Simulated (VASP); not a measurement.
# SiO2 (P1) in VASP: a series of runs

SiO2 is run at these levels: PBE; tasks: single point.

All numbers are computed with VASP 6.6.1; they aren't measurements. Logs are shortened: lines on timing, memory, paths and dates and some standing lists are left out, and cuts for length are marked.

## (1) The cell of the first run

The typed cell holds 12 atoms: a = 5.063 Å, b = 5.063 Å, c = 10.127 Å, α = 121.42°, β = 121.42°, γ = 87.56°.

## (2) Single point, PBE

The input, INCAR:

```
SYSTEM = SiO2
PREC = Accurate
ENCUT = 600
EDIFF = 1E-6
ISMEAR = 0
SIGMA = 0.01
LREAL = .FALSE.
LASPH = .TRUE.
NELM = 120
ALGO = Normal
ISIF = 2
LWAVE = .FALSE.
LCHARG = .FALSE.
GGA = PE
NBANDS = 44
GGA_COMPAT = .FALSE.
```

The input, KPOINTS:

```
regular mesh
0
G
  1 1 1
  0 0 0
```

The input, POSCAR:

```
SiO2
1.0
   -2.4772900000      2.4772900000      3.6556710000
    2.4772900000     -2.4772900000      3.6556710000
    4.9545800000      4.9545800000     -7.3113420000
Si O
4 8
Direct
    0.0184710000     -0.0052360000      0.0015600000
    0.7511570000      0.2565980000      0.2444620000
   -0.0058720000      0.0021200000      0.5009080000
    0.7504170000      0.2432500000      0.7507570000
    0.3717230000      0.2158500000      0.1691480000
    0.9651200000      0.6209520000      0.4222600000
    0.7710510000      0.1283340000      0.0744440000
    0.8497380000      0.0376200000      0.3250590000
    0.3628540000      0.2331890000      0.6683940000
    0.9701540000      0.6251510000      0.9242580000
    0.7762660000      0.1288150000      0.5622500000
    0.8731530000      0.0259270000      0.8243810000
```

Potentials or basis: VASP PAW PBE potentials, release 64 (Si, O).

The run is started by

```bash
$ cat potpaw_PBE.64/Si/POTCAR potpaw_PBE.64/O/POTCAR > POTCAR
$ mpirun -np 1 vasp_gam > vasp.out
```

OUTCAR:

```text
SYSTEM = SiO2
   PREC = Accurate
   ENCUT = 600
   EDIFF = 1E-6
   ISMEAR = 0
   LREAL = .FALSE.
   LASPH = .TRUE.
   NELM = 120
   ISIF = 2
   GGA = PE

 ion  position               nearest neighbor table
   1  0.018  0.995  0.002-   5 1.54  10 1.58  12 1.64   7 1.72   2 3.01   4 3.08   4 3.09   2 3.09

   2  0.751  0.257  0.244-   7 1.55   6 1.58   8 1.62   5 1.63   1 3.01   3 3.06   1 3.09
   3  0.994  0.002  0.501-  11 1.50   9 1.60   6 1.64   8 1.64   4 3.05   2 3.06   4 3.10
   4  0.750  0.243  0.751-  12 1.57  10 1.63   9 1.68  11 1.76   3 3.05   1 3.08   1 3.09   3 3.10

   5  0.372  0.216  0.169-   1 1.54   2 1.63
   6  0.965  0.621  0.422-   2 1.58   3 1.64
   7  0.771  0.128  0.074-   2 1.55   1 1.72
   8  0.850  0.038  0.325-   2 1.62   3 1.64
   9  0.363  0.233  0.668-   3 1.60   4 1.68
  10  0.970  0.625  0.924-   1 1.58   4 1.63
  11  0.776  0.129  0.562-   3 1.50   4 1.76
  12  0.873  0.026  0.824-   4 1.57   1 1.64

  LATTYP: Found a base centered orthorhombic cell.
 ALAT       =     7.0068342319
 B/A-ratio  =     1.0434586802
 C/A-ratio  =     1.0000000000

  Lattice vectors:

 A1 = (  -2.4772900000,   2.4772900000,  -3.6556710000)
 A2 = (  -2.4772900000,   2.4772900000,   3.6556710000)
 A3 = (   4.9545800000,   4.9545800000,   0.0000000000)

Analysis of symmetry for initial positions (statically):
=====================================================================
 Subroutine PRICEL returns:
 Original cell was already a primitive cell.

 Routine SETGRP: Setting up the symmetry group for a
 base centered orthorhombic supercell.

 Subroutine GETGRP returns: Found  1 space group operations
 (whereof  1 operations were pure point group operations)
 out of a pool of  8 trial point group operations.

The static configuration has the point symmetry C_1 .

Analysis of symmetry for dynamics (positions and initial velocities):
=====================================================================
 Subroutine PRICEL returns:
 Original cell was already a primitive cell.

 Routine SETGRP: Setting up the symmetry group for a
 base centered orthorhombic supercell.

 Subroutine GETGRP returns: Found  1 space group operations
 (whereof  1 operations were pure point group operations)
 out of a pool of  8 trial point group operations.
[... 103 lines left out ...]
   ISIF   =      2    stress and relaxation
   ISYM   =      2    0-nonsym 1-usesym 2-fastsym
   POTIM  = 0.5000    time-step for ionic-motion
   TEBEG  =    0.0;   TEEND  =   0.0 temperature during run
   PSTRESS=    0.0 pullay stress
   NELECT =      64.0000    total number of electrons
   NUPDOWN=      -1.0000    fix difference up-down
   EMIN   =  10.00;   EMAX   =-10.00  energy-range for DOS
   EFERMI =   0.00;   METHOD = LEGACY
   ISMEAR =     0;   SIGMA  =   0.01  broadening in eV -4-tet -1-fermi 0-gaus
   EFERMI_NEDOS =   21; number of points for ismear=-14 and -15
   IALGO  =     38    algorithm
   IMIX   =      4    mixing-type and parameters
     AMIX     =   0.40;   BMIX     =  1.00
     AMIX_MAG =   1.60;   BMIX_MAG =  1.00
  volume/ion in A,a.u.               =      14.96       100.93
  Fermi-wavevector in a.u.,A,eV,Ry     =   1.160908  2.193798 18.336680  1.347708
  Thomas-Fermi vector in A             =   2.297486
   LORBIT       =      0    0 simple, 1 ext, 2 COOP (PROOUT), +10 PAW based schemes
   GGA     = PE    functional components
   LHFCALC =     F    Hartree Fock is set to
   AEXX    =    0.0000 exact exchange contribution
   IVDW    =     0    specifies the selected vdW correction
   LEPSILON=     F    determine dielectric tensor
   LRPA    =     F    only Hartree local field effects (RPA)
 non-spin polarized calculation
 Gauss-broadening in eV      SIGMA  =   0.01
  energy-cutoff  :      600.00
  volume of cell :      179.48
 maximum number of plane-waves:      2981
   NGX = 21   NGY = 21   NGZ = 41

 number of electron      64.0000003 magnetization

 Free energy of the ion-electron system (eV)
  ---------------------------------------------------
  ext. energy  EPLUGINS =         0.00000000
  ---------------------------------------------------
  free energy    TOTEN  =       -92.22019212 eV

  energy without entropy =      -92.22019212  energy(sigma->0) =      -92.22019212

 E-fermi :   0.0605     XC(G=0):  -8.1588

 val. band max:       -0.0300114503   @ k =   0.0000   0.0000   0.0000
 cond. band min:       5.3995458162   @ k =   0.0000   0.0000   0.0000
 fundamental gap:      5.4295572665
 Fermi energy:         0.0605394879

 k-point     1 :       0.0000    0.0000    0.0000
  band No.  band energies     occupation
      1     -19.6636      2.00000
      2     -18.7338      2.00000
      3     -18.6912      2.00000
      4     -17.9203      2.00000
      5     -17.6288      2.00000
      6     -17.4247      2.00000
[... 36 lines left out ...]
     43      10.9075      0.00000
     44      11.3208      0.00000

------------------------ aborting loop because EDIFF is reached ----------------------------------------

  FORCE on cell =-STRESS in cart. coord.  units (eV):
  Direction    XX          YY          ZZ          XY          YZ          ZX
  --------------------------------------------------------------------------------------
  -------------------------------------------------------------------------------------
  Total        8.3798080      5.9387765      7.5735281      0.0576747      3.3250728      1.1137467
  in kB       74.8055567     53.0147569     67.6079916      0.5148555     29.6825323      9.9422853
  external PRESSURE =      65.1427684 kB  Pullay stress =       0.0000000 kB

 VOLUME and BASIS-vectors are now :
 -----------------------------------------------------------------------------
  energy-cutoff  :      600.00
  volume of cell :      179.48
      direct lattice vectors                 reciprocal lattice vectors
    -2.477290000  2.477290000  3.655671000     0.000000000  0.201833455  0.136773796
     2.477290000 -2.477290000  3.655671000     0.201833455  0.000000000  0.136773796
     4.954580000  4.954580000 -7.311342000     0.100916728  0.100916728  0.000000000

 POSITION                                       TOTAL-FORCE (eV/Angst)
 -----------------------------------------------------------------------------------
      2.42629     -2.41083      3.69265         1.704441     -3.344722     -2.233341
     -0.01396      2.43637      1.89668         0.646096      1.206094     -2.937670
      0.02430      4.93928     -0.02035        -4.138907     -0.254724      2.345385
      2.46329      4.97609     -1.85652        -0.357569     -3.073953      1.455998
      0.45191      1.22420      0.91127         1.366562      2.010586      1.636362
      1.23952      2.94472      2.71087         2.213067      0.719222      1.683467
     -1.22336      1.96104      2.74357        -3.813470     -0.473146      2.595284
     -0.40132      3.62238      0.86727        -1.399549     -0.027876      0.212841
      2.99039      3.63283     -2.70792        -0.147391      3.200390      1.446363
      3.72464      5.43398     -0.92566        -0.652257      0.763297     -0.697802
      1.18179      4.38964     -0.80212         5.592963     -0.888796     -5.088143
      1.98564      6.18329     -2.74059        -1.013987      0.163627     -0.418745
 -----------------------------------------------------------------------------------
    total drift:                               -0.000489      0.001077      0.000980

  FREE ENERGIE OF THE ION-ELECTRON SYSTEM (eV)
  ---------------------------------------------------
  free  energy   TOTEN  =       -92.2201921231 eV

  energy  without entropy=      -92.2201921231  energy(sigma->0) =      -92.22019212
```

OSZICAR:

```text
N       E                     dE             d eps       ncg     rms          rms(c)
DAV:   1     0.614236073482E+03    0.61424E+03   -0.41353E+04    88   0.155E+03
DAV:   2    -0.560303325169E+02   -0.67027E+03   -0.62747E+03   112   0.359E+02
DAV:   3    -0.105464879093E+03   -0.49435E+02   -0.49006E+02   104   0.103E+02
DAV:   4    -0.106319715997E+03   -0.85484E+00   -0.85366E+00   112   0.150E+01
DAV:   5    -0.106335053008E+03   -0.15337E-01   -0.15332E-01   104   0.194E+00    0.303E+01
DAV:   6    -0.922779515431E+02    0.14057E+02   -0.53539E+01   104   0.336E+01    0.141E+01
DAV:   7    -0.922222039653E+02    0.55748E-01   -0.16530E+00   120   0.570E+00    0.531E+00
DAV:   8    -0.922057961909E+02    0.16408E-01   -0.10813E-01   112   0.211E+00    0.205E+00
DAV:   9    -0.922175885855E+02   -0.11792E-01   -0.47498E-02   112   0.130E+00    0.361E-01
DAV:  10    -0.922196147627E+02   -0.20262E-02   -0.32105E-03   120   0.322E-01    0.191E-01
DAV:  11    -0.922201317617E+02   -0.51700E-03   -0.57359E-04   112   0.155E-01    0.655E-02
DAV:  12    -0.922201828258E+02   -0.51064E-04   -0.10264E-04   120   0.703E-02    0.168E-02
DAV:  13    -0.922201912741E+02   -0.84484E-05   -0.24225E-05   112   0.340E-02    0.124E-02
DAV:  14    -0.922201921231E+02   -0.84894E-06   -0.46480E-06   112   0.143E-02
   1 F= -.92220192E+02 E0= -.92220192E+02  d E =-.138538E-37
```

It took 25 s on 1 thread of Intel Xeon Platinum 8259CL at 2.50GHz (Skylake/Cascade Lake), shared host; peak memory 0.32 GiB.

What came out:

* Free energy: -92.2202 eV
* Pressure: 6.5 GPa
* Largest force: 7.613 eV/Å

Forces on the atoms (eV/Å):
```
Si   1.704 -3.345 -2.233
Si   0.646  1.206 -2.938
Si  -4.139 -0.255  2.345
Si  -0.358 -3.074  1.456
O    1.367  2.011  1.636
O    2.213  0.719  1.683
O   -3.813 -0.473  2.595
O   -1.400 -0.028  0.213
O   -0.147  3.200  1.446
O   -0.652  0.763 -0.698
O    5.593 -0.889 -5.088
O   -1.014  0.164 -0.419
```

Levels at points of the mesh, in eV from the Fermi level:
| k point | band 28 | band 29 | band 30 | band 31 | band 32 | band 33 | band 34 | band 35 | band 36 | band 37 |
| --- | --- | --- | --- | --- | --- | --- | --- | --- | --- | --- |
| (0.00, 0.00, 0.00) | -1.17 | -0.79 | -0.72 | -0.17 | -0.09 | 5.34 | 8.13 | 8.56 | 8.61 | 9.16 |

Caveat: the k points lie up to 1.24 Å⁻¹ apart, too coarse for converged energies, forces and pressures; forces of over 1 eV/Å act on the atoms, so gaps and moduli don't describe the material at rest.

## (3) Single point, PBE

The input, INCAR:

```
PREC     = Accurate       # precision mode
ENCUT    = 600            # plane-wave cutoff, eV
EDIFF    = 1E-6           # SCF threshold, eV
ISMEAR   = 0              # smearing method
SIGMA    = 0.01           # smearing width, eV
LREAL    = F              # projectors in reciprocal space
LASPH    = T              # aspherical terms in the spheres
NELM     = 120            # most SCF steps
ALGO     = Normal         # electronic algorithm
ISIF     = 2              # what is computed and relaxed
LWAVE    = F              # write WAVECAR
LCHARG   = F              # write CHGCAR
GGA      = PE             # functional
NBANDS   = 44             # bands
GGA_COMPAT= F
```

The input, KPOINTS:

```
regular mesh
0
Gamma
  1 1 1
```

POSCAR is that of step 2.

Potentials or basis: VASP PAW PBE potentials, release 64 (Si, O).

The run is started by

```bash
$ cat potpaw_PBE.64/Si/POTCAR potpaw_PBE.64/O/POTCAR > POTCAR
$ mpirun -np 1 vasp_gam > vasp.out
```

OUTCAR:

```text
PREC = Accurate
   ENCUT = 600
   EDIFF = 1E-6
   ISMEAR = 0
   LREAL = F
   LASPH = T
   NELM = 120
   ISIF = 2
   GGA = PE

 ion  position               nearest neighbor table
   1  0.018  0.995  0.002-   5 1.54  10 1.58  12 1.64   7 1.72   2 3.01   4 3.08   4 3.09   2 3.09

   2  0.751  0.257  0.244-   7 1.55   6 1.58   8 1.62   5 1.63   1 3.01   3 3.06   1 3.09
   3  0.994  0.002  0.501-  11 1.50   9 1.60   6 1.64   8 1.64   4 3.05   2 3.06   4 3.10
   4  0.750  0.243  0.751-  12 1.57  10 1.63   9 1.68  11 1.76   3 3.05   1 3.08   1 3.09   3 3.10

[... 253 lines left out ...]

 VOLUME and BASIS-vectors are now :
 -----------------------------------------------------------------------------
  energy-cutoff  :      600.00
  volume of cell :      179.48
      direct lattice vectors                 reciprocal lattice vectors
    -2.477290000  2.477290000  3.655671000     0.000000000  0.201833455  0.136773796
     2.477290000 -2.477290000  3.655671000     0.201833455  0.000000000  0.136773796
     4.954580000  4.954580000 -7.311342000     0.100916728  0.100916728  0.000000000

 POSITION                                       TOTAL-FORCE (eV/Angst)
 -----------------------------------------------------------------------------------
      2.42629     -2.41083      3.69265         1.704441     -3.344722     -2.233341
     -0.01396      2.43637      1.89668         0.646096      1.206094     -2.937670
      0.02430      4.93928     -0.02035        -4.138907     -0.254724      2.345385
      2.46329      4.97609     -1.85652        -0.357569     -3.073953      1.455998
      0.45191      1.22420      0.91127         1.366562      2.010586      1.636362
      1.23952      2.94472      2.71087         2.213067      0.719222      1.683467
     -1.22336      1.96104      2.74357        -3.813470     -0.473146      2.595284
     -0.40132      3.62238      0.86727        -1.399549     -0.027876      0.212841
      2.99039      3.63283     -2.70792        -0.147391      3.200390      1.446363
      3.72464      5.43398     -0.92566        -0.652257      0.763297     -0.697802
      1.18179      4.38964     -0.80212         5.592963     -0.888796     -5.088143
      1.98564      6.18329     -2.74059        -1.013987      0.163627     -0.418745
 -----------------------------------------------------------------------------------
    total drift:                               -0.000489      0.001077      0.000980

  FREE ENERGIE OF THE ION-ELECTRON SYSTEM (eV)
  ---------------------------------------------------
  free  energy   TOTEN  =       -92.2201921231 eV

  energy  without entropy=      -92.2201921231  energy(sigma->0) =      -92.22019212
```

OSZICAR:

```text
N       E                     dE             d eps       ncg     rms          rms(c)
DAV:   1     0.614236073482E+03    0.61424E+03   -0.41353E+04    88   0.155E+03
DAV:   2    -0.560303325169E+02   -0.67027E+03   -0.62747E+03   112   0.359E+02
DAV:   3    -0.105464879093E+03   -0.49435E+02   -0.49006E+02   104   0.103E+02
DAV:   4    -0.106319715997E+03   -0.85484E+00   -0.85366E+00   112   0.150E+01
DAV:   5    -0.106335053008E+03   -0.15337E-01   -0.15332E-01   104   0.194E+00    0.303E+01
DAV:   6    -0.922779515431E+02    0.14057E+02   -0.53539E+01   104   0.336E+01    0.141E+01
DAV:   7    -0.922222039653E+02    0.55748E-01   -0.16530E+00   120   0.570E+00    0.531E+00
DAV:   8    -0.922057961909E+02    0.16408E-01   -0.10813E-01   112   0.211E+00    0.205E+00
DAV:   9    -0.922175885855E+02   -0.11792E-01   -0.47498E-02   112   0.130E+00    0.361E-01
DAV:  10    -0.922196147627E+02   -0.20262E-02   -0.32105E-03   120   0.322E-01    0.191E-01
DAV:  11    -0.922201317617E+02   -0.51700E-03   -0.57359E-04   112   0.155E-01    0.655E-02
DAV:  12    -0.922201828258E+02   -0.51064E-04   -0.10264E-04   120   0.703E-02    0.168E-02
DAV:  13    -0.922201912741E+02   -0.84484E-05   -0.24225E-05   112   0.340E-02    0.124E-02
DAV:  14    -0.922201921231E+02   -0.84894E-06   -0.46480E-06   112   0.143E-02
   1 F= -.92220192E+02 E0= -.92220192E+02  d E =-.138538E-37
```

It took 24 s on 1 thread of Intel Xeon Platinum 8259CL at 2.50GHz (Skylake/Cascade Lake), shared host; peak memory 0.32 GiB.

What came out:

```
Free energy   : -92.2202 eV
Pressure      : 6.5 GPa
Largest force : 7.613 eV/Å
```

Forces in eV/Å, atoms in the order of the input:
```
Si   1.704 -3.345 -2.233
Si   0.646  1.206 -2.938
Si  -4.139 -0.255  2.345
Si  -0.358 -3.074  1.456
O    1.367  2.011  1.636
O    2.213  0.719  1.683
O   -3.813 -0.473  2.595
O   -1.400 -0.028  0.213
O   -0.147  3.200  1.446
O   -0.652  0.763 -0.698
O    5.593 -0.889 -5.088
O   -1.014  0.164 -0.419
```

Caveat: the k points lie up to 1.24 Å⁻¹ apart, too coarse for converged energies, forces and pressures; forces of over 1 eV/Å act on the atoms, so gaps and moduli don't describe the material at rest.
